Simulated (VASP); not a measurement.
Wanted: the native input for a VASP 6.6.1 run.

```yaml
Task: single point
Functional: PBEsol
Potentials_or_basis: VASP PAW PBE potentials, release 64 (H, Cl)
Cutoff: 520 eV
k_mesh: 3 × 3 × 5, shifted
Occupations: fermi-dirac, width 0.1 eV
Spin: no spin polarisation
Dipole_correction: no
Further_INCAR_settings: ALGO = Normal; EDIFF = 1e-06; NBANDS = 26
```

The structure of HCl lies in POSCAR:

```
HCl
1.0
   -2.4227592469      2.3994506295      3.6007765150
    3.4238757524     -3.4436651682      4.5961424372
    3.5418605110      3.5519116282      0.0172833532
H Cl
4 4
Direct
    0.9709339128      0.8732760664      1.2010142134
    0.9712495186      0.3733348090      0.2899002037
    0.4710345263      0.8732122945      0.2896392616
    0.4713122887      0.3732456622      0.2013159936
    0.2714108231      0.3730319457      0.0203216296
    0.2710705232      0.8732501952      0.4706251798
    0.7713183149      0.3734708308      0.4708609632
    0.7711110925      0.8731741963      0.0200385550
```

One way to write it, as run:

INCAR

```
PREC = Accurate ; ENCUT = 520
EDIFF = 1E-6 ; ISMEAR = -1
SIGMA = 0.1 ; LREAL = False
LASPH = True ; NELM = 100
ALGO = Normal ; ISIF = 2
LWAVE = False ; LCHARG = True
GGA = PS ; LELF = True
LVHAR = True ; NBANDS = 26
```

KPOINTS

```
Automatic mesh
0
Gamma
  3 3 5
  0 0 0.5
```

Potentials or basis: VASP PAW PBE potentials, release 64 (H, Cl).

The run is started by

```console
$ cat potpaw_PBE.64/H/POTCAR potpaw_PBE.64/Cl/POTCAR > POTCAR
$ mpirun -np 1 vasp_std > vasp.out
```

Results of the run:

* Pressure: -0.2 GPa
* Largest force: 0.081 eV/Å
* Band gap on the k mesh: 6.21 eV

Caveat: the k points lie up to 0.42 Å⁻¹ apart; the PAW data sets were made with another functional, which shifts forces and pressure a little.

Run time: 73 s on 1 thread of Intel(R) Xeon(R) Platinum 8259CL CPU @ 2.50GHz (Skylake/Cascade Lake), on a shared host, peak memory 0.28 GiB.
